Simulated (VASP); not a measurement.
Crystal: Ge5W.

```xyz
6
Lattice="6.2073 0.0000 0.0000 0.0000 6.2073 0.0000 0.0000 0.0000 3.4522" Properties=species:S:1:pos:R:3 pbc="T T T"
Ge    0.0000    0.0000    0.0000
Ge    1.9354    0.0000    1.7261
Ge    4.2720    0.0000    1.7261
Ge    0.0000    1.9354    1.7261
Ge    0.0000    4.2720    1.7261
W     3.1037    3.1037    1.7261
```

The cell was generated, and may not be a known phase.

```yaml
Program: VASP 6.6.1
Task: relaxation of cell and atoms
Functional: PBE
Potentials_or_basis: VASP PAW PBE potentials, release 64 (Ge_d, W_sv)
Cutoff: 600 eV
k_mesh: 4 × 4 × 6
Occupations: gaussian, width 0.1 eV
Spin: no spin polarisation
```

At the start: pressure -0.1 GPa; volume 22.17 Å³/atom.

Where does the relaxation end?

Over 5 steps the energy falls by 6.6 meV/atom and the volume is 21.75 Å³/atom (-1.9 %); space group P4/mmm (No. 123, to 0.1 Å) before and after.

The path:
| step | energy change (eV) | largest force (eV/Å) | pressure (GPa) | volume (Å³) |
| --- | --- | --- | --- | --- |
| 1 | 0.0000 | 0.2925 | -0.11 | 133.02 |
| 2 | -0.0162 | 0.0679 | -0.20 | 132.71 |
| 3 | -0.0171 | 0.1703 | -0.22 | 132.63 |
| 4 | -0.0308 | 0.1037 | -0.12 | 131.82 |
| 5 | -0.0396 | 0.0136 | 0.22 | 130.50 |

Final structure:
```yaml
crystal:
  lattice:
    - [6.29348, 0.00000, 0.00000]
    - [0.00000, 6.29348, 0.00000]
    - [0.00000, 0.00000, 3.29476]
  atoms:
    - { symbol: Ge, position: [0.00000, 0.00000, 0.00000] }
    - { symbol: Ge, position: [0.31477, 0.00000, 0.50000] }
    - { symbol: Ge, position: [0.68523, 0.00000, 0.50000] }
    - { symbol: Ge, position: [0.00000, 0.31477, 0.50000] }
    - { symbol: Ge, position: [0.00000, 0.68523, 0.50000] }
    - { symbol: W, position: [0.50000, 0.50000, 0.50000] }
```

Cost: the PBE cell relaxation behind this (6 atoms in its input) took 8.6 min of wall time on one MPI rank of AMD EPYC 9R45 (Zen 5). Launch command: `mpirun -np 1 vasp_std > vasp.out`. The host was shared with other jobs.
